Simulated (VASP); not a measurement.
**Ni: relaxation of cell and atoms with LDA**

Ni:

```
CELL_PARAMETERS angstrom
0.00000 1.76196 1.76196
1.76196 0.00000 1.76196
1.76196 1.76196 0.00000
ATOMIC_POSITIONS crystal
Ni 0.00000 0.00000 0.00000
```

- Program: VASP 6.6.1
- Task: relaxation of cell and atoms
- Functional: LDA
- Potentials or basis: VASP PAW LDA potentials, release 64 (Ni)
- Cutoff: 600 eV
- k mesh: 21 × 21 × 21
- Occupations: fermi-dirac, width 0.1 eV
- Spin: collinear spin, ferromagnetic start
- Starting moments: [1.0] μB
- Dipole correction: no
- Further INCAR settings: ALGO = Normal; EDIFF = 1e-07; IBRION = 2; EDIFFG = -0.005; NSW = 60; ISIF = 3

The relaxed volume is 10.03 Å³/atom, the relaxed cell is a = 2.421 Å, b = 2.421 Å, c = 2.421 Å, α = 60.00°, β = 60.00°, γ = 60.00° and the space group after relaxing (to 0.1 Å) is Fm-3m (No. 225). The energy gained by relaxing is 54.1 meV/atom and the ionic steps are 4. The pressure after relaxing is 0.0 GPa, the net moment is 0.55 μB per cell and the site moments are Ni +0.55 μB. The valence electrons inside the program's atomic spheres are Ni 9.48.

The path:
```tsv
step	energy change (eV)	largest force (eV/Å)	pressure (GPa)	volume (Å³)
1	0.0000	0.0000	-17.55	10.94
2	0.0190	0.0000	29.09	9.15
3	-0.0541	0.0000	-0.39	10.05
4	-0.0541	0.0000	0.05	10.03
```

Final structure:
```
Ni
1.0
     0.00000    1.71179    1.71179
     1.71179    0.00000    1.71179
     1.71179    1.71179    0.00000
Ni
1
Direct
  0.00000 0.00000 0.00000
```

Levels at points of the mesh, in eV from the Fermi level:
Spin up:
| k point | band 3 | band 4 | band 5 | band 6 | band 7 | band 8 |
| --- | --- | --- | --- | --- | --- | --- |
| (0.00, 0.00, 0.00) | -2.51 | -2.51 | -1.23 | -1.23 | 24.48 | 28.88 |
Spin down:
| k point | band 2 | band 3 | band 4 | band 5 | band 6 | band 7 | band 8 | band 9 |
| --- | --- | --- | --- | --- | --- | --- | --- | --- |
| (0.00, 0.00, 0.00) | -1.96 | -1.96 | -1.96 | -0.71 | -0.71 | 24.47 | 28.93 | 28.93 |

Run time: 110 s on 1 thread of Intel(R) Xeon(R) 6975P-C (Granite Rapids), on a shared host, peak memory 0.19 GiB.
